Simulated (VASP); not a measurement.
**Ta: single point with PBEsol**

The system is Ta, a wire with vacuum.

```
Ta
1.0
    19.70000    0.00000    0.00000
     0.00000   18.60000    0.00000
     0.00000    0.00000    2.84101
Ta
22
Direct
  0.36403 0.37529 0.00000
  0.29605 0.25057 0.66667
  0.36403 0.62471 0.00000
  0.29605 0.50000 0.66667
  0.29605 0.74943 0.66667
  0.56798 0.25057 0.00000
  0.56798 0.50000 0.00000
  0.50000 0.37529 0.66667
  0.56798 0.74943 0.00000
  0.50000 0.62471 0.66667
  0.77193 0.37529 0.00000
  0.70395 0.25057 0.66667
  0.77193 0.62471 0.00000
  0.70395 0.50000 0.66667
  0.70395 0.74943 0.66667
  0.22807 0.37529 0.33333
  0.22807 0.62471 0.33333
  0.43202 0.25057 0.33333
  0.43202 0.50000 0.33333
  0.43202 0.74943 0.33333
  0.63597 0.37529 0.33333
  0.63597 0.62471 0.33333
```

* Program: VASP 6.6.1
* Task: single point
* Functional: PBEsol
* Potentials or basis: VASP PAW PBE potentials, release 64 (Ta_pv)
* Cutoff: 520 eV
* k mesh: 1 × 1 × 19
* Occupations: gaussian, width 0.05 eV
* Spin: no spin polarisation
* Dipole correction: no
* Further INCAR settings: LREAL = Auto; ALGO = Fast; EDIFF = 1e-07; NBANDS = 138

```yaml
Largest_force: 1.770 eV/Å
Band_gap_on_the_k_mesh: zero (bands 121 and 122 overlap by 0.52 eV)
```

Forces in eV/Å, atoms in the order of the input:
```
Ta  -0.730 -0.458  0.019
Ta   0.630  1.651  0.089
Ta  -0.730  0.458  0.019
Ta  -0.615  0.000  0.398
Ta   0.630 -1.651  0.089
Ta   0.244  0.412  0.168
Ta   0.049  0.000  0.166
Ta   0.000 -0.423  0.000
Ta   0.244 -0.412  0.168
Ta   0.000  0.423  0.000
Ta  -1.532 -0.479  0.272
Ta  -0.630  1.651 -0.089
Ta  -1.532  0.479  0.272
Ta   0.615  0.000 -0.398
Ta  -0.630 -1.651 -0.089
Ta   1.532 -0.479 -0.272
Ta   1.532  0.479 -0.272
Ta  -0.244  0.412 -0.168
Ta  -0.049  0.000 -0.166
Ta  -0.244 -0.412 -0.168
Ta   0.730 -0.458 -0.019
Ta   0.730  0.458 -0.019
```

Levels at points of the mesh, in eV from the Fermi level:
| k point | band 120 | band 121 | band 122 | band 123 | band 124 | band 125 |
| --- | --- | --- | --- | --- | --- | --- |
| (0.00, 0.00, 0.00) | -0.13 | -0.11 | -0.06 | 0.06 | 0.12 | 0.26 |

Wall time 43 min on 4 MPI ranks on Oxide Virtual Turin-like Processor (shared host), peak memory 1.5 GiB a rank.

Caveat: the PAW data sets were made with another functional, which shifts forces and pressure a little; spin-orbit coupling is left out, which moves the levels of the heavy elements.
